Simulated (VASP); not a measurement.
# SiO2 (Fm-3m) in VASP: further runs

SiO2 is run at these levels: PBE-based global hybrid with 100 % exact exchange, PBE-based screened hybrid with 5 % exact exchange; tasks: single point.

All numbers are computed with VASP 6.6.1; they aren't measurements. Logs are shortened: lines on timing, memory, paths and dates and some standing lists are left out, and cuts for length are marked.

### 1 The cell of the first run

It takes space group Fm-3m (No. 225, cubic). Conventional cell: a = 4.528 Å, b = 4.528 Å, c = 4.528 Å, α = 90.00°, β = 90.00°, γ = 90.00°. Si (site symmetry m-3m) has 8 O at 1.96 Å within 2.6 Å. Within 2.6 Å of O (site symmetry -43m) lie 4 Si at 1.96 Å and 6 O at 2.26 Å.

### 2 Single point, PBE-based global hybrid with 100 % exact exchange

File POSCAR:

```
SiO2
1.0
    0.0000000000      2.2641691167      2.2641691167
    2.2641691167      0.0000000000      2.2641691167
    2.2641691167      2.2641691167      0.0000000000
Si O
1 2
Direct
    0.0000000000      0.0000000000      0.0000000000
    0.2500000000      0.2500000000      0.2500000000
    0.7500000000      0.7500000000      0.7500000000
```

File INCAR.step1:

```
SYSTEM = SiO2
PREC = Accurate
ENCUT = 520
EDIFF = 1E-5
ISMEAR = 0
SIGMA = 0.01
LREAL = .False.
LASPH = .True.
NELM = 120
ALGO = Normal
ISIF = 2
LWAVE = .True.
LCHARG = .False.
GGA = PE
NBANDS = 15
GGA_COMPAT = .False.
```

File INCAR.step2:

```
SYSTEM = SiO2
PREC = Accurate
ENCUT = 520
EDIFF = 1E-6
ISMEAR = 0
SIGMA = 0.01
LREAL = .False.
LASPH = .True.
NELM = 120
ALGO = Normal
ISIF = 2
LWAVE = .False.
LCHARG = .False.
GGA = PE
LHFCALC = .True.
AEXX = 1.0
PRECFOCK = Normal
ISTART = 1
NBANDS = 15
ALDAC = 1.0
AGGAC = 1.0
GGA_COMPAT = .False.
```

File KPOINTS:

```
regular mesh
0
Gamma
  4 4 4
  0 0 0
```

Potentials or basis: VASP PAW PBE potentials, release 64 (Si, O).

On the command line:

```sh
$ cat potpaw_PBE.64/Si/POTCAR potpaw_PBE.64/O/POTCAR > POTCAR
$ cp INCAR.step1 INCAR
$ mpirun -np 1 vasp_std > vasp.out
$ cp INCAR.step2 INCAR
$ mpirun -np 1 vasp_std > vasp.out
```

OUTCAR:

```text
SYSTEM = SiO2
   PREC = Accurate
   ENCUT = 520
   EDIFF = 1E-6
   ISMEAR = 0
   LREAL = .False.
   LASPH = .True.
   NELM = 120
   ISIF = 2
   GGA = PE
   LHFCALC = .True.
   AEXX = 1.0
   PRECFOCK = Normal
   ISTART = 1

 ion  position               nearest neighbor table
   1  0.000  0.000  0.000-   2 1.96   3 1.96   3 1.96   3 1.96   3 1.96   2 1.96   2 1.96   2 1.96

   2  0.250  0.250  0.250-   1 1.96   1 1.96   1 1.96   1 1.96
   3  0.750  0.750  0.750-   1 1.96   1 1.96   1 1.96   1 1.96

  LATTYP: Found a face centered cubic cell.
 ALAT       =     4.5283382334

  Lattice vectors:

 A1 = (   0.0000000000,   2.2641691167,   2.2641691167)
 A2 = (   2.2641691167,   0.0000000000,   2.2641691167)
 A3 = (   2.2641691167,   2.2641691167,   0.0000000000)

Analysis of symmetry for initial positions (statically):
=====================================================================
 Subroutine PRICEL returns:
 Original cell was already a primitive cell.

 Routine SETGRP: Setting up the symmetry group for a
 face centered cubic supercell.

 Subroutine GETGRP returns: Found 48 space group operations
 (whereof 48 operations were pure point group operations)
 out of a pool of 48 trial point group operations.

The static configuration has the point symmetry O_h .

Analysis of symmetry for dynamics (positions and initial velocities):
=====================================================================
 Subroutine PRICEL returns:
 Original cell was already a primitive cell.

 Routine SETGRP: Setting up the symmetry group for a
 face centered cubic supercell.

 Subroutine GETGRP returns: Found 48 space group operations
 (whereof 48 operations were pure point group operations)
 out of a pool of 48 trial point group operations.

The dynamic configuration has the point symmetry O_h .

 Subroutine INISYM returns: Found 48 space group operations
 (whereof 48 operations are pure point group operations),
 and found     1 'primitive' translations

----------------------------------------------------------------------------------------

                                     Primitive cell

  volume of cell :      23.2144

  direct lattice vectors                    reciprocal lattice vectors
     0.000000000  2.264169117  2.264169117    -0.220831561  0.220831561  0.220831561
     2.264169117  0.000000000  2.264169117     0.220831561 -0.220831561  0.220831561
     2.264169117  2.264169117  0.000000000     0.220831561  0.220831561 -0.220831561

  length of vectors
     3.202018672  3.202018672  3.202018672     0.382491483  0.382491483  0.382491483

  position of ions in fractional coordinates (direct lattice)
     0.000000000  0.000000000  0.000000000
     0.250000000  0.250000000  0.250000000
     0.750000000  0.750000000  0.750000000

  ion indices of the primitive-cell ions
   primitive index   ion index
                 1           1
                 2           2
                 3           3

----------------------------------------------------------------------------------------

 KPOINTS: regular mesh

Automatic generation of k-mesh.
 Grid dimensions read from file:
 generate k-points for:    4    4    4

 Generating k-lattice:

  Cartesian coordinates                     Fractional coordinates (reciprocal lattice)
    -0.055207890  0.055207890  0.055207890     0.250000000  0.000000000  0.000000000
     0.055207890 -0.055207890  0.055207890     0.000000000  0.250000000  0.000000000
     0.055207890  0.055207890 -0.055207890     0.000000000  0.000000000  0.250000000

  Length of vectors
     0.095622871  0.095622871  0.095622871

  Shift w.r.t. Gamma in fractional coordinates (k-lattice)
     0.000000000  0.000000000  0.000000000

 Subroutine IBZKPT returns following result:
 ===========================================

 Found      8 irreducible k-points:

 Following reciprocal coordinates:
            Coordinates               Weight
  0.000000  0.000000  0.000000      1.000000
  0.250000  0.000000  0.000000      8.000000
  0.500000  0.000000  0.000000      4.000000
  0.250000  0.250000  0.000000      6.000000
  0.500000  0.250000  0.000000     24.000000
 -0.250000  0.250000  0.000000     12.000000
  0.500000  0.500000  0.000000      3.000000
 -0.250000  0.500000  0.250000      6.000000
   k-points           NKPTS =      8   k-points in BZ     NKDIM =     64   number of bands    NBANDS=     15
   number of dos      NEDOS =    301   number of ions     NIONS =      3
   total plane-waves  NPLWV =  13824
   dimension x,y,z NGX =    24 NGY =   24 NGZ =   24
   dimension x,y,z NGXF=    48 NGYF=   48 NGZF=   48
   ions per type =               1   2
   NGX,Y,Z   is equivalent  to a cutoff of  12.46, 12.46, 12.46 a.u.
   NGXF,Y,Z  is equivalent  to a cutoff of  24.92, 24.92, 24.92 a.u.
 SYSTEM =  SiO2
   PREC   = accura    normal or accurate (medium, high low for compatibility)
   ISTART =      1    job   : 0-new  1-cont  2-samecut
   ICHARG =      0    charge: 1-file 2-atom 10-const
   ISPIN  =      1    spin polarized calculation?
   LNONCOLLINEAR =      F non collinear calculations
   LSORBIT =      F    spin-orbit coupling
   LASPH  =      T    aspherical Exc in radial PAW
   ENCUT  =  520.0 eV  38.22 Ry    6.18 a.u.   5.95  5.95  5.95*2*pi/ulx,y,z
   NELM   =    120;   NELMIN=  2; NELMDL=  0     # of ELM steps
   EDIFF  = 0.1E-05   stopping-criterion for ELM
   LREAL  =      F    real-space projection
   EDIFFG = 0.1E-04   stopping-criterion for IOM
   NSW    =      0    number of steps for IOM
   IBRION =     -1    ionic relax: 0-MD 1-quasi-New 2-CG
   NFREE  =      0    steps in history (QN), initial steepest desc. (CG)
   ISIF   =      2    stress and relaxation
   ISYM   =      3    0-nonsym 1-usesym 2-fastsym
   POTIM  = 0.5000    time-step for ionic-motion
   TEBEG  =    0.0;   TEEND  =   0.0 temperature during run
   PSTRESS=    0.0 pullay stress
   NELECT =      16.0000    total number of electrons
   NUPDOWN=      -1.0000    fix difference up-down
   EMIN   =  10.00;   EMAX   =-10.00  energy-range for DOS
   EFERMI =   0.00;   METHOD = LEGACY
   ISMEAR =     0;   SIGMA  =   0.01  broadening in eV -4-tet -1-fermi 0-gaus
   EFERMI_NEDOS =   21; number of points for ismear=-14 and -15
   IALGO  =     38    algorithm
   IMIX   =      1    mixing-type and parameters
     AMIX     =   0.40;   BMIX     =  1.00
     AMIX_MAG =   1.60;   BMIX_MAG =  1.00
  volume/ion in A,a.u.               =       7.74        52.22
  Fermi-wavevector in a.u.,A,eV,Ry     =   1.446092  2.732718 28.452265  2.091182
  Thomas-Fermi vector in A             =   2.564200
   LORBIT       =      0    0 simple, 1 ext, 2 COOP (PROOUT), +10 PAW based schemes
   GGA     = PE    functional components
   LHFCALC =     T    Hartree Fock is set to
   PRECFOCK=normal    Normal, Fast or Accurate (Low or Medium for compatibility)
   ENCUT4O =  -1.0   cutoff for four orbital integrals eV
   NKREDX  =     1    reduce k-point grid by
   NKREDY  =     1    reduce k-point grid by
   NKREDZ  =     1    reduce k-point grid by
   AEXX    =    1.0000 exact exchange contribution
   HFSCREEN=    0.0000 screening length (either q_TF or 0.3 A-1)
   HFSCREENC=   0.0000 screening length for correlation (either q_TF or 0.3 A-1)
   ENCUTFOCK=  -1.0 apply spherical cutoff to Coloumb kernel
   IVDW    =     0    specifies the selected vdW correction
   LEPSILON=     F    determine dielectric tensor
   LRPA    =     F    only Hartree local field effects (RPA)
 non-spin polarized calculation
 Gauss-broadening in eV      SIGMA  =   0.01
  energy-cutoff  :      520.00
  volume of cell :       23.21
 maximum number of plane-waves:       636
  NGX = 18; NGY = 18; NGZ = 18

 number of electron      16.0000014 magnetization

 Free energy of the ion-electron system (eV)
  ---------------------------------------------------
  ext. energy  EPLUGINS =         0.00000000
  ---------------------------------------------------
  free energy    TOTEN  =       -47.80623181 eV

  energy without entropy =      -47.80623181  energy(sigma->0) =      -47.80623181

 E-fermi :   3.5794     XC(G=0):  -1.7742

 val. band max:        3.4718261306   @ k =   0.5000   0.5000   0.0000
 cond. band min:      15.1854070237   @ k =   0.5000   0.5000   0.0000
 fundamental gap:     11.7135808931
 Fermi energy:         3.5794382518

 k-point     1 :       0.0000    0.0000    0.0000
  band No.  band energies     occupation
      1     -27.0185      2.00000
      2     -18.8747      2.00000
      3      -4.0024      2.00000
      4      -4.0024      2.00000
      5      -4.0024      2.00000
      6       0.4957      2.00000
      7       0.4957      2.00000
      8       0.4957      2.00000
      9      15.7233      0.00000
     10      19.7696      0.00000
     11      19.7696      0.00000
     12      19.7696      0.00000
     13      26.8498      0.00000
     14      26.8498      0.00000
     15      28.6944      0.00000

 k-point     2 :       0.2500    0.0000    0.0000
  band No.  band energies     occupation
      1     -25.9513      2.00000
      2     -20.1676      2.00000
      3      -4.6315      2.00000
      4      -3.8587      2.00000
      5      -3.8587      2.00000
      6      -1.5399      2.00000
      7      -0.7275      2.00000
      8      -0.7275      2.00000
      9      18.6956      0.00000
     10      20.8966      0.00000
     11      21.7598      0.00000
     12      21.7598      0.00000
     13      28.6558      0.00000
     14      28.6558      0.00000
     15      31.6981      0.00000

 k-point     3 :       0.5000    0.0000    0.0000
  band No.  band energies     occupation
      1     -23.2864      2.00000
      2     -23.0778      2.00000
      3      -5.3171      2.00000
      4      -3.2742      2.00000
      5      -3.2742      2.00000
      6      -2.9218      2.00000
      7      -2.2970      2.00000
      8      -2.2970      2.00000
      9      20.5859      0.00000
     10      24.0911      0.00000
     11      25.2993      0.00000
     12      25.2993      0.00000
     13      28.6267      0.00000
     14      28.6267      0.00000
     15      31.6809      0.00000

 k-point     4 :       0.2500    0.2500    0.0000
  band No.  band energies     occupation
      1     -25.6674      2.00000
      2     -20.1463      2.00000
      3      -5.8822      2.00000
      4      -5.6857      2.00000
      5      -5.6857      2.00000
      6      -0.5031      2.00000
      7       1.3457      2.00000
      8       1.3457      2.00000
      9      16.7213      0.00000
     10      19.5972      0.00000
     11      23.9291      0.00000
     12      23.9291      0.00000
     13      28.6320      0.00000
     14      28.8620      0.00000
     15      33.7707      0.00000

 k-point     5 :       0.5000    0.2500    0.0000
  band No.  band energies     occupation
      1     -23.7781      2.00000
      2     -21.8750      2.00000
      3      -8.8288      2.00000
      4      -6.0621      2.00000
      5      -5.8373      2.00000
      6       0.1003      2.00000
      7       0.6627      2.00000
      8       1.7419      2.00000
      9      18.0869      0.00000
     10      22.9885      0.00000
     11      26.3934      0.00000
     12      26.6802      0.00000
     13      26.7665      0.00000
     14      30.3200      0.00000
     15      35.4246      0.00000

 k-point     6 :      -0.2500    0.2500    0.0000
  band No.  band energies     occupation
      1     -24.3919      2.00000
      2     -21.5544      2.00000
      3      -7.9650      2.00000
      4      -4.6474      2.00000
      5      -3.9503      2.00000
      6      -2.2040      2.00000
      7      -1.3916      2.00000
      8       2.0971      2.00000
      9      19.6571      0.00000
     10      22.9726      0.00000
     11      23.1999      0.00000
     12      25.9247      0.00000
     13      25.9427      0.00000
     14      30.6793      0.00000
     15      35.4369      0.00000

 k-point     7 :       0.5000    0.5000    0.0000
  band No.  band energies     occupation
      1     -23.7606      2.00000
      2     -21.1442      2.00000
      3     -10.8800      2.00000
      4      -6.9565      2.00000
      5      -6.9565      2.00000
      6       2.1432      2.00000
      7       2.1432      2.00000
      8       3.4718      2.00000
      9      15.1854      0.00000
     10      22.7479      0.00000
     11      26.4318      0.00000
     12      28.9851      0.00000
     13      28.9851      0.00000
     14      33.6457      0.00000
     15      33.6531      0.00000

 k-point     8 :      -0.2500    0.5000    0.2500
  band No.  band energies     occupation
      1     -22.6346      2.00000
      2     -22.6346      2.00000
      3     -10.0870      2.00000
      4      -8.2247      2.00000
      5      -2.8283      2.00000
      6      -2.8283      2.00000
      7       2.4905      2.00000
      8       3.0697      2.00000
      9      18.9992      0.00000
     10      21.6951      0.00000
     11      26.0617      0.00000
     12      26.0617      0.00000
     13      28.9072      0.00000
     14      31.7298      0.00000
     15      35.2706      0.00000

------------------------ aborting loop because EDIFF is reached ----------------------------------------

  FORCE on cell =-STRESS in cart. coord.  units (eV):
  Direction    XX          YY          ZZ          XY          YZ          ZX
  --------------------------------------------------------------------------------------
  -------------------------------------------------------------------------------------
  Total       -5.9185863     -5.9185863     -5.9185863      0.0000000     -0.0000000      0.0000000
  in kB     -408.4811185   -408.4811185   -408.4811185      0.0000000     -0.0000000      0.0000000
  external PRESSURE =    -408.4811185 kB  Pullay stress =       0.0000000 kB

 VOLUME and BASIS-vectors are now :
 -----------------------------------------------------------------------------
  energy-cutoff  :      520.00
  volume of cell :       23.21
      direct lattice vectors                 reciprocal lattice vectors
     0.000000000  2.264169117  2.264169117    -0.220831561  0.220831561  0.220831561
     2.264169117  0.000000000  2.264169117     0.220831561 -0.220831561  0.220831561
     2.264169117  2.264169117  0.000000000     0.220831561  0.220831561 -0.220831561

 POSITION                                       TOTAL-FORCE (eV/Angst)
 -----------------------------------------------------------------------------------
      0.00000      0.00000      0.00000         0.000000      0.000000      0.000000
      1.13208      1.13208      1.13208        -0.000000      0.000000     -0.000000
      3.39625      3.39625      3.39625         0.000000     -0.000000      0.000000
 -----------------------------------------------------------------------------------
    total drift:                               -0.000000     -0.000000     -0.000000

  FREE ENERGIE OF THE ION-ELECTRON SYSTEM (eV)
  ---------------------------------------------------
  free  energy   TOTEN  =       -47.8062318089 eV

  energy  without entropy=      -47.8062318089  energy(sigma->0) =      -47.80623181
```

It took 4.2 min on 1 thread of Intel Xeon 8259CL, shared host; peak memory 0.14 GiB.

What came out:

```
Free energy            : -47.8062 eV
Pressure               : -40.8 GPa
Band gap on the k mesh : 11.71 eV
```

Caveat: the k points lie up to 0.60 Å⁻¹ apart; the structure was generated, so it needn't be the stable form of SiO2; the PAW data sets were made with another functional, which shifts forces and pressure a little.

### 3 Single point, PBE-based screened hybrid with 5 % exact exchange

POSCAR is that of step 2.

File INCAR.step1:

```
  ALGO = Normal
  EDIFF = 1E-5
  ENCUT = 520
  GGA = PE
  GGA_COMPAT = F
  ISIF = 2
  ISMEAR = 0
  LASPH = T
  LCHARG = F
  LREAL = F
  LWAVE = T
  NBANDS = 15
  NELM = 120
  PREC = Accurate
  SIGMA = 0.01
```

File INCAR.step2:

```
  AEXX = 0.05
  ALGO = Normal
  EDIFF = 1E-6
  ENCUT = 520
  GGA = PE
  GGA_COMPAT = F
  HFSCREEN = 0.2078
  ISIF = 2
  ISMEAR = 0
  ISTART = 1
  LASPH = T
  LCHARG = F
  LHFCALC = T
  LREAL = F
  LWAVE = F
  NBANDS = 15
  NELM = 120
  PREC = Accurate
  PRECFOCK = Normal
  SIGMA = 0.01
```

File KPOINTS:

```
k-points
0
Gamma
  4 4 4
```

Potentials or basis: VASP PAW PBE potentials, release 64 (Si, O).

On the command line:

```sh
$ cat potpaw_PBE.64/Si/POTCAR potpaw_PBE.64/O/POTCAR > POTCAR
$ cp INCAR.step1 INCAR
$ mpirun -np 1 vasp_std > vasp.out
$ cp INCAR.step2 INCAR
$ mpirun -np 1 vasp_std > vasp.out
```

Wall time 2.6 min (1 thread of Intel Xeon 8259CL, shared host); peak memory 0.24 GiB.

Results (log left out):

```yaml
Free_energy: -20.9072 eV
Pressure: 7.2 GPa
Band_gap_on_the_k_mesh: 2.35 eV
```

Levels at points of the mesh, in eV from the valence-band top:
```csv
k point,band 6,band 7,band 8,band 9,band 10,band 11
"(0.00, 0.00, 0.00)",-2.31,-2.31,-2.31,2.52,6.27,6.27
"(0.50, 0.00, 0.00)",-5.19,-4.58,-4.58,6.42,10.22,10.51
"(0.50, 0.50, 0.00)",-1.01,-1.01,0.00,2.35,8.61,11.66
```

Caveat: the k points lie up to 0.60 Å⁻¹ apart; the structure was generated, so it needn't be the stable form of SiO2; the PAW data sets were made with another functional, which shifts forces and pressure a little. A k mesh can miss the band edges.
